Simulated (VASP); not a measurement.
Here is a VASP 6.6.1 calculation.

INCAR

```
SYSTEM = CuPd
ALGO     = Normal         ! electronic algorithm
EDIFF    = 1E-6           ! SCF threshold, eV
ENCUT    = 600            ! plane-wave cutoff, eV
GGA_COMPAT= .False.      
ISIF     = 2              ! what is computed and relaxed
ISMEAR   = 1              ! smearing method
LASPH    = .True.         ! aspherical terms in the spheres
LCHARG   = .True.         ! write CHGCAR
LELF     = .True.         ! ELF
LREAL    = .False.        ! projectors in reciprocal space
LVHAR    = .True.       
LWAVE    = .False.        ! write WAVECAR
NBANDS   = 18             ! bands
NELM     = 120            ! most SCF steps
PREC     = Accurate       ! precision mode
SIGMA    = 0.15           ! smearing width, eV
```

Contents of KPOINTS:

```
k-points
0
Gamma
  5 5 5
  0 0 0
```

The input POSCAR:

```
CuPd
1.0
    2.9880000000      0.0000000000      0.0000000000
    0.0000000000      2.9880000000      0.0000000000
    0.0000000000      0.0000000000      2.9880000000
Cu Pd
1 1
Direct
    0.0000000000      0.0000000000      0.0000000000
    0.5000000000      0.5000000000      0.5000000000
```

Potentials or basis: VASP PAW LDA potentials, release 64 (Cu, Pd).

Command:

```bash
$ cat potpaw_LDA.64/Cu/POTCAR potpaw_LDA.64/Pd/POTCAR > POTCAR
$ mpirun -np 1 vasp_std > vasp.out
```

(1) What does it give for the band gap on the k mesh?

(2) What does it give for the pressure?

## Answers

(1) zero (an odd number of electrons rules out a gap without spin polarisation).

(2) -10.6 GPa.

Caveat: the k points lie up to 0.42 Å⁻¹ apart, too coarse for converged energies and pressures of a metal.

Cost: the LDA single point behind this (2 atoms in its input) took 5.5 s of wall time on one MPI rank of Intel Xeon 8481C. The host was shared with other jobs.
